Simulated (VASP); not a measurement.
Input of a VASP 6.6.1 run:

File INCAR:

```
SYSTEM = Mg
PREC = Accurate
ENCUT = 600
EDIFF = 1E-7
ISMEAR = -1
SIGMA = 0.1
LREAL = .FALSE.
LASPH = .TRUE.
NELM = 60
ALGO = Normal
ISIF = 3
LWAVE = .FALSE.
LCHARG = .FALSE.
GGA = PE
IBRION = 2
NSW = 32
EDIFFG = -0.005
PSTRESS = 500.0
```

KPOINTS

```
Automatic mesh
0
G
  18 18 18
  0 0 0
```

Contents of POSCAR:

```
Mg
1.0
   -1.5064139543      1.5064139543      1.5064139543
    1.5064139543     -1.5064139543      1.5064139543
    1.5064139543      1.5064139543     -1.5064139543
Mg
1
Direct
    0.0000000000      0.0000000000      0.0000000000
```

Potentials or basis: VASP PAW PBE potentials, release 64 (Mg).

Run with:

```bash
$ cat potpaw_PBE.64/Mg/POTCAR > POTCAR
$ mpirun -np 1 vasp_std > vasp.out
```

What does it give for the space group after relaxing (to 0.1 Å)?

Im-3m (No. 229).

Predict the relaxed volume.

13.71 Å³/atom.

What does it give for the relaxed cell?

a = 2.612 Å, b = 2.612 Å, c = 2.612 Å, α = 109.47°, β = 109.47°, γ = 109.47°.

Estimate the band gap on the k mesh.

zero (bands 1 and 2 overlap by 4.85 eV).

The path:
| step | energy change (eV) | largest force (eV/Å) | pressure (GPa) | volume (Å³) |
| --- | --- | --- | --- | --- |
| 1 | 0.0000 | 0.0000 | 50.55 | 13.67 |
| 2 | -0.0288 | 0.0000 | 49.23 | 13.77 |
| 3 | -0.0118 | 0.0000 | 50.01 | 13.71 |

Caveat: the cell is relaxed towards a set pressure, so the run minimises the enthalpy, not the energy.

Timing: the PBE cell relaxation behind this took 15 s of wall time on one MPI rank of AMD EPYC 9R45 (Zen 5). The host was shared, so the time is rough.
